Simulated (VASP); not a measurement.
# In3Sb2As (Cmm2) in VASP: relaxation of cell and atoms with PBE

Aim: the relaxation of cell and atoms of In3Sb2As with PBE.

All numbers are computed with VASP 6.6.1; they aren't measurements. Logs are shortened: lines on timing, memory, paths and dates and some standing lists are left out, and cuts for length are marked.

## Step 1: The cell of the first run

Symmetry: Cmm2, No. 35, orthorhombic system. The conventional cell has a = 6.523 Å, b = 8.219 Å, c = 6.645 Å, α = 90.00°, β = 90.00°, γ = 90.00°. Within 3.0 Å of In (site symmetry m) lie 1 In at 2.30 Å and 2 Sb at 2.66 Å. In (site symmetry mm2) has 2 In at 2.30 Å within 3.0 Å. Within 3.5 Å of Sb (site symmetry 2) lie 2 In at 2.66 Å and 2 Sb at 3.26 Å. As (site symmetry mm2) has 10 In at 3.28 to 4.18 Å and 4 Sb at 3.64 Å within 4.3 Å.

The cell was generated, and may not be a known phase.

## Step 2: Relaxation of cell and atoms, PBE

Contents of INCAR:

```
SYSTEM = In3Sb2As
PREC     = Accurate       ! precision mode
ENCUT    = 600            ! plane-wave cutoff, eV
EDIFF    = 1E-7           ! SCF threshold, eV
ISMEAR   = 0              ! smearing method
SIGMA    = 0.2            ! smearing width, eV
LREAL    = .FALSE.        ! projectors in reciprocal space
LASPH    = .TRUE.         ! aspherical terms in the spheres
NELM     = 80             ! most SCF steps
ALGO     = Normal         ! electronic algorithm
ISIF     = 3              ! what is computed and relaxed
LWAVE    = .FALSE.        ! write WAVECAR
LCHARG   = .FALSE.        ! write CHGCAR
GGA      = PE             ! functional
IBRION   = 2              ! ionic algorithm
NSW      = 36             ! ionic steps
EDIFFG   = -0.08          ! ionic threshold
```

Contents of KPOINTS:

```
Automatic mesh
0
G
  3 3 3
  0 0 0
```

Contents of POSCAR:

```
In3Sb2As
1.0
    3.2612889600     -4.1094600300      0.0000000000
    3.2612889600      4.1094600300      0.0000000000
    0.0000000000      0.0000000000      6.6449108600
In Sb As
3 2 1
Direct
    0.1919743500      0.8080256500      0.4986533300
    0.8080256500      0.1919743500      0.4986533300
    0.0000000000      0.0000000000      0.7509199300
    0.0000000000      0.5000000000      0.1914516300
    0.5000000000      0.0000000000      0.1914516300
    0.5000000000      0.5000000000      0.8116167800
```

Potentials or basis: VASP PAW PBE potentials, release 64 (In_d, Sb, As).

Command:

```console
> cat potpaw_PBE.64/In_d/POTCAR potpaw_PBE.64/Sb/POTCAR potpaw_PBE.64/As/POTCAR > POTCAR
> mpirun -np 1 vasp_std > vasp.out
```

OUTCAR:

```text
SYSTEM = In3Sb2As
   PREC = Accurate
   ENCUT = 600
   EDIFF = 1E-7
   ISMEAR = 0
   LREAL = .FALSE.
   LASPH = .TRUE.
   NELM = 80
   ISIF = 3
   GGA = PE
   IBRION = 2
   NSW = 36
   EDIFFG = -0.08

 ion  position               nearest neighbor table
   1  0.192  0.808  0.499-   3 2.30   4 2.66   5 2.66   2 3.16   6 3.28   2 3.40   2 3.40
   2  0.808  0.192  0.499-   3 2.30   4 2.66   5 2.66   1 3.16   6 3.28   1 3.40   1 3.40
   3  0.000  0.000  0.751-   1 2.30   2 2.30   6 3.29   6 3.29
   4  0.000  0.500  0.191-   1 2.66   2 2.66   5 3.26   5 3.26
   5  0.500  0.000  0.191-   1 2.66   2 2.66   4 3.26   4 3.26
   6  0.500  0.500  0.812-   1 3.28   2 3.28   3 3.29   3 3.29

  LATTYP: Found a base centered orthorhombic cell.
 ALAT       =     6.5225779200
 B/A-ratio  =     1.2600723458
 C/A-ratio  =     1.0187553053

  Lattice vectors:

 A1 = (   3.2612889600,  -4.1094600300,   0.0000000000)
 A2 = (   3.2612889600,   4.1094600300,   0.0000000000)
 A3 = (   0.0000000000,   0.0000000000,   6.6449108600)

Analysis of symmetry for initial positions (statically):
=====================================================================
 Subroutine PRICEL returns:
 Original cell was already a primitive cell.

 Routine SETGRP: Setting up the symmetry group for a
 base centered orthorhombic supercell.

 Subroutine GETGRP returns: Found  4 space group operations
 (whereof  4 operations were pure point group operations)
 out of a pool of  8 trial point group operations.

The static configuration has the point symmetry C_2v.

Analysis of symmetry for dynamics (positions and initial velocities):
=====================================================================
 Subroutine PRICEL returns:
 Original cell was already a primitive cell.

 Routine SETGRP: Setting up the symmetry group for a
 base centered orthorhombic supercell.

 Subroutine GETGRP returns: Found  4 space group operations
 (whereof  4 operations were pure point group operations)
 out of a pool of  8 trial point group operations.

The dynamic configuration has the point symmetry C_2v.

 Subroutine INISYM returns: Found  4 space group operations
 (whereof  4 operations are pure point group operations),
 and found     1 'primitive' translations

----------------------------------------------------------------------------------------

                                     Primitive cell

  volume of cell :     178.1120

  direct lattice vectors                    reciprocal lattice vectors
     3.261288960 -4.109460030  0.000000000     0.153313615 -0.121670486  0.000000000
     3.261288960  4.109460030  0.000000000     0.153313615  0.121670486  0.000000000
     0.000000000  0.000000000  6.644910860     0.000000000  0.000000000  0.150491108

  length of vectors
     5.246300355  5.246300355  6.644910860     0.195726267  0.195726267  0.150491108

  position of ions in fractional coordinates (direct lattice)
     0.191974350  0.808025650  0.498653330
     0.808025650  0.191974350  0.498653330
     0.000000000  0.000000000  0.750919930
     0.000000000  0.500000000  0.191451630
     0.500000000  0.000000000  0.191451630
     0.500000000  0.500000000  0.811616780

  ion indices of the primitive-cell ions
   primitive index   ion index
                 1           1
                 2           2
                 3           3
                 4           4
                 5           5
                 6           6

----------------------------------------------------------------------------------------

 KPOINTS: Automatic mesh

Automatic generation of k-mesh.
 Grid dimensions read from file:
 generate k-points for:    3    3    3

 Generating k-lattice:

  Cartesian coordinates                     Fractional coordinates (reciprocal lattice)
     0.051104538 -0.040556829  0.000000000     0.333333333  0.000000000  0.000000000
     0.051104538  0.040556829  0.000000000     0.000000000  0.333333333  0.000000000
     0.000000000  0.000000000  0.050163703     0.000000000  0.000000000  0.333333333

  Length of vectors
     0.065242089  0.065242089  0.050163703

  Shift w.r.t. Gamma in fractional coordinates (k-lattice)
     0.000000000  0.000000000  0.000000000

 Subroutine IBZKPT returns following result:
 ===========================================

 Found      8 irreducible k-points:

 Following reciprocal coordinates:
            Coordinates               Weight
  0.000000  0.000000  0.000000      1.000000
  0.333333  0.000000  0.000000      4.000000
  0.333333  0.333333  0.000000      2.000000
 -0.333333  0.333333  0.000000      2.000000
  0.000000  0.000000  0.333333      2.000000
  0.333333  0.000000  0.333333      8.000000
  0.333333  0.333333  0.333333      4.000000
 -0.333333  0.333333  0.333333      4.000000
   k-points           NKPTS =      8   k-points in BZ     NKDIM =      8   number of bands    NBANDS=     32
   number of dos      NEDOS =    301   number of ions     NIONS =      6
   total plane-waves  NPLWV =  95256
   dimension x,y,z NGX =    42 NGY =   42 NGZ =   54
   dimension x,y,z NGXF=    84 NGYF=   84 NGZF=  108
   ions per type =               3   2   1
   NGX,Y,Z   is equivalent  to a cutoff of  13.31, 13.31, 13.51 a.u.
   NGXF,Y,Z  is equivalent  to a cutoff of  26.62, 26.62, 27.02 a.u.
 SYSTEM =  In3Sb2As
   PREC   = accura    normal or accurate (medium, high low for compatibility)
   ISTART =      0    job   : 0-new  1-cont  2-samecut
   ICHARG =      2    charge: 1-file 2-atom 10-const
   ISPIN  =      1    spin polarized calculation?
   LNONCOLLINEAR =      F non collinear calculations
   LSORBIT =      F    spin-orbit coupling
   LASPH  =      T    aspherical Exc in radial PAW
   ENCUT  =  600.0 eV  44.10 Ry    6.64 a.u.  10.48 10.48 13.27*2*pi/ulx,y,z
   NELM   =     80;   NELMIN=  2; NELMDL= -5     # of ELM steps
   EDIFF  = 0.1E-06   stopping-criterion for ELM
   LREAL  =      F    real-space projection
   EDIFFG = -.8E-01   stopping-criterion for IOM
   NSW    =     36    number of steps for IOM
   IBRION =      2    ionic relax: 0-MD 1-quasi-New 2-CG
   NFREE  =      1    steps in history (QN), initial steepest desc. (CG)
   ISIF   =      3    stress and relaxation
   ISYM   =      2    0-nonsym 1-usesym 2-fastsym
   POTIM  = 0.5000    time-step for ionic-motion
   TEBEG  =    0.0;   TEEND  =   0.0 temperature during run
   PSTRESS=    0.0 pullay stress
   NELECT =      54.0000    total number of electrons
   NUPDOWN=      -1.0000    fix difference up-down
   EMIN   =  10.00;   EMAX   =-10.00  energy-range for DOS
   EFERMI =   0.00;   METHOD = LEGACY
   ISMEAR =     0;   SIGMA  =   0.20  broadening in eV -4-tet -1-fermi 0-gaus
   EFERMI_NEDOS =   21; number of points for ismear=-14 and -15
   IALGO  =     38    algorithm
   IMIX   =      4    mixing-type and parameters
     AMIX     =   0.40;   BMIX     =  1.00
     AMIX_MAG =   1.60;   BMIX_MAG =  1.00
  volume/ion in A,a.u.               =      29.69       200.33
  Fermi-wavevector in a.u.,A,eV,Ry     =   1.099786  2.078295 16.456657  1.209530
  Thomas-Fermi vector in A             =   2.236187
   LORBIT       =      0    0 simple, 1 ext, 2 COOP (PROOUT), +10 PAW based schemes
   GGA     = PE    functional components
   LHFCALC =     F    Hartree Fock is set to
   AEXX    =    0.0000 exact exchange contribution
   IVDW    =     0    specifies the selected vdW correction
   LEPSILON=     F    determine dielectric tensor
   LRPA    =     F    only Hartree local field effects (RPA)
 conjugate gradient relaxation of ions
 non-spin polarized calculation
 Gauss-broadening in eV      SIGMA  =   0.20
  energy-cutoff  :      600.00
  volume of cell :      178.11
 maximum number of plane-waves:      5956
 NGX is ok and might be reduce to    42

--------------------------------------- Ionic step        1  -------------------------------------------

 number of electron      53.9999982 magnetization

 Free energy of the ion-electron system (eV)
  ---------------------------------------------------
  ext. energy  EPLUGINS =         0.00000000
  ---------------------------------------------------
  free energy    TOTEN  =       -14.29085931 eV

  energy without entropy =      -14.18745545  energy(sigma->0) =      -14.23915738

------------------------ aborting loop because EDIFF is reached ----------------------------------------

  FORCE on cell =-STRESS in cart. coord.  units (eV):
  Direction    XX          YY          ZZ          XY          YZ          ZX
  --------------------------------------------------------------------------------------
  -------------------------------------------------------------------------------------
  Total        3.6290253     11.0030124     24.9140474      0.0000000      0.0000000      0.0000000
  in kB       32.6443015     98.9757929    224.1102258      0.0000000      0.0000000      0.0000000
  external PRESSURE =     118.5767734 kB  Pullay stress =       0.0000000 kB
[... 101 lines left out ...]
  FREE ENERGIE OF THE ION-ELECTRON SYSTEM (eV)
  ---------------------------------------------------
  free  energy   TOTEN  =       -17.6953068453 eV

  energy  without entropy=      -17.6242737807  energy(sigma->0) =      -17.65979031

 E-fermi :   4.6190     XC(G=0):  -8.9314

 val. band max:        4.5473956458   @ k =   0.3333   0.0000   0.0000
 cond. band min:       4.7876500913   @ k =   0.3333   0.3333   0.3333
 fundamental gap:      0.2402544455
 Fermi energy:         4.6190224898

 k-point     1 :       0.0000    0.0000    0.0000
  band No.  band energies     occupation
      1     -10.1938      2.00000
      2     -10.1680      2.00000
      3     -10.0921      2.00000
      4     -10.0669      2.00000
      5     -10.0314      2.00000
      6     -10.0269      2.00000
[... 269 lines left out ...]
     31       6.5767      0.00000
     32       6.7073      0.00000

 E-fermi :   7.5532     XC(G=0): -10.1428

 val. band max:        7.5411416272   @ k =  -0.3333   0.3333   0.0000
 cond. band min:       7.7001995598   @ k =   0.3333   0.0000   0.0000
 fundamental gap:      0.1590579325
 Fermi energy:         7.5532051081

 k-point     1 :       0.0000    0.0000    0.0000
  band No.  band energies     occupation
      1      -7.5885      2.00000
      2      -7.4244      2.00000
      3      -7.3717      2.00000
      4      -7.3540      2.00000
      5      -7.2769      2.00000
      6      -7.2161      2.00000
[... 269 lines left out ...]
     31      10.4292      0.00000
     32      10.6531      0.00000

[... ionic steps 4 to 23 ...]

--------------------------------------- Ionic step       24  -------------------------------------------

 number of electron      54.0000001 magnetization

------------------------ aborting loop because EDIFF is reached ----------------------------------------

  FORCE on cell =-STRESS in cart. coord.  units (eV):
  Direction    XX          YY          ZZ          XY          YZ          ZX
  --------------------------------------------------------------------------------------
  -------------------------------------------------------------------------------------
  Total       -0.0043454     -0.3143740     -0.3530073      0.0000000      0.0000000      0.0000000
  in kB       -0.0410530     -2.9700101     -3.3349941      0.0000000      0.0000000      0.0000000
  external PRESSURE =      -2.1153524 kB  Pullay stress =       0.0000000 kB
[... 65 lines left out ...]
  energy  without entropy=      -20.1367069092  energy(sigma->0) =      -20.15946205

--------------------------------------- Ionic step       26  -------------------------------------------

 number of electron      54.0000003 magnetization

 Free energy of the ion-electron system (eV)
  ---------------------------------------------------
  ext. energy  EPLUGINS =         0.00000000
  ---------------------------------------------------
  free energy    TOTEN  =       -20.18344501 eV

  energy without entropy =      -20.13850025  energy(sigma->0) =      -20.16097263

 E-fermi :   6.5315     XC(G=0):  -9.7079

 val. band max:        6.5040104407   @ k =   0.0000   0.0000   0.0000
 cond. band min:       6.6693226495   @ k =   0.3333   0.0000   0.0000
 fundamental gap:      0.1653122088
 Fermi energy:         6.5315462359

 k-point     1 :       0.0000    0.0000    0.0000
  band No.  band energies     occupation
      1      -8.6434      2.00000
      2      -8.4380      2.00000
      3      -8.4212      2.00000
      4      -8.3975      2.00000
      5      -8.3154      2.00000
      6      -8.1617      2.00000
[... 302 lines left out ...]
  FREE ENERGIE OF THE ION-ELECTRON SYSTEM (eV)
  ---------------------------------------------------
  free  energy   TOTEN  =       -20.1834450110 eV

  energy  without entropy=      -20.1385002486  energy(sigma->0) =      -20.16097263

 reached required accuracy - stopping structural energy minimisation
```

Wall time 15 min (1 thread of Intel Xeon Platinum 8488C (Sapphire Rapids), shared host); peak memory 0.35 GiB.

What came out:

```
Free energy                           : -20.1834 eV
Relaxed volume                        : 28.16 Å³/atom
Relaxed cell                          : a = 4.445 Å, b = 4.445 Å, c = 8.553 Å, α = 90.00°, β = 90.00°, γ = 91.57°
Space group after relaxing (to 0.1 Å) : Cmm2 (No. 35)
Energy gained by relaxing             : 982.1 meV/atom
Ionic steps                           : 26
Pressure after relaxing               : 0.0 GPa
Largest force after relaxing          : 0.041 eV/Å
Band gap on the k mesh                : zero (bands 27 and 28 overlap by 0.23 eV)
```

Forces on the atoms (eV/Å):
```
In   0.000  0.037 -0.017
In   0.000 -0.037 -0.017
In   0.000  0.000  0.024
Sb   0.000  0.000  0.015
Sb   0.000  0.000  0.015
As   0.000  0.000 -0.020
```

Step by step:
```csv
step,energy change (eV),largest force (eV/Å),pressure (GPa),volume (Å³)
1,0.0000,9.5020,11.86,178.11
2,-3.1027,0.5943,-4.73,239.50
3,-3.4044,1.0431,-3.01,215.62
4,-4.1491,0.8396,-2.66,199.90
5,-4.6068,0.7188,-0.83,183.87
6,-3.5028,1.3643,11.12,153.00
7,-4.6528,0.8083,0.03,179.45
8,-4.6580,0.8693,0.73,176.54
9,-5.1594,0.8797,-0.53,171.67
10,-4.9978,1.1923,5.68,153.67
11,-5.5515,0.5031,-0.32,164.78
12,-5.5620,0.4682,0.13,163.29
13,-5.5621,0.4748,0.03,163.59
14,-5.6215,0.3877,0.14,163.26
15,-5.6650,0.4280,0.67,162.53
16,-5.7098,0.4097,-0.15,165.62
17,-5.7302,0.4114,-0.96,169.29
18,-5.7866,0.4271,-0.33,167.28
19,-5.8329,0.4071,1.09,163.69
20,-5.8617,0.1955,0.67,166.08
21,-5.8617,0.1905,0.66,166.14
22,-5.8783,0.1749,-0.13,169.00
23,-5.8799,0.1825,-0.43,170.19
24,-5.8887,0.1105,-0.21,169.59
25,-5.8914,0.0877,-0.01,169.06
26,-5.8926,0.0409,0.04,168.96
```

Final structure:
```
In Sb As
1.0
     3.09987   -3.18609    0.00000
     3.09987    3.18609    0.00000
     0.00000    0.00000    8.55345
In Sb As
3 2 1
Cartesian
  3.0999 1.7237 4.3287
  3.0999 -1.7237 4.3287
  3.0999 -3.1861 7.2023
  4.6498 -1.5930 1.4590
  1.5499 -1.5930 1.4590
  3.0999 0.0000 6.3928
```

Levels at points of the mesh, in eV from the Fermi level:
```
           k point  band 25  band 26  band 27  band 28  band 29  band 30
(0.00, 0.00, 0.00)    -1.18    -0.74    -0.49    -0.03     0.47     1.62
```

Caveat: the k points lie up to 0.47 Å⁻¹ apart in the final cell; semilocal functionals underestimate gaps, and a narrow one can read as zero; a cell axis changed by over 15 % at a fixed basis, so the end point is rough; spin-orbit coupling is left out, which moves the levels of the heavy elements; the relaxation stopped at a loose force limit of 0.08 eV/Å, so its end isn't a converged minimum.

The gap in the log of VASP goes by the Fermi energy; the results here count the filled bands.